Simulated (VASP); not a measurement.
A run of VASP 6.6.1 is set up as follows.

Contents of INCAR:

```
PREC = Accurate
ENCUT = 520
EDIFF = 1E-6
ISMEAR = -1
SIGMA = 0.05
LREAL = False
LASPH = True
NELM = 60
ALGO = Normal
ISIF = 2
LWAVE = False
LCHARG = True
GGA = PE
LELF = True
LVHAR = True
NBANDS = 32
```

The input KPOINTS:

```
regular mesh
0
Gamma
  8 8 8
```

Contents of POSCAR:

```
Bi2Se3
1.0
    2.0953003067      1.2097221961     10.3965163269
   -2.0953003067      1.2097221961     10.3965163269
    0.0000000000     -2.4194443922     10.3965163269
Bi Se
2 3
Direct
    0.6041506900      0.6041506900      0.6041506900
    0.3958493100      0.3958493100      0.3958493100
    0.7792809199      0.7792809199      0.7792809199
    0.2207190801      0.2207190801      0.2207190801
    0.0000000000      0.0000000000      0.0000000000
```

Potentials or basis: VASP PAW PBE potentials, release 64 (Bi_d, Se).

Command:

```sh
$ cat potpaw_PBE.64/Bi_d/POTCAR potpaw_PBE.64/Se/POTCAR > POTCAR
$ mpirun -np 1 vasp_std > vasp.out
```

Q: What does it give for the band gap on the k mesh?

A: 0.69 eV.

Q: Estimate the pressure.

A: 0.0 GPa.

Q: What does it give for the largest force?

A: 0.010 eV/Å.

Forces on the atoms (eV/Å):
```
Bi   0.000  0.000  0.008
Bi   0.000  0.000 -0.008
Se   0.000  0.000  0.010
Se   0.000  0.000 -0.010
Se   0.000  0.000  0.000
```

Caveat: spin-orbit coupling is left out, which moves the levels of the heavy elements. A k mesh can miss the band edges.

Time and hardware: the PBE single point behind this (5 atoms in its input) took 27 min (wall time) on one MPI rank of AMD EPYC 7R13 (Zen 3). The host was shared, so the time is rough.
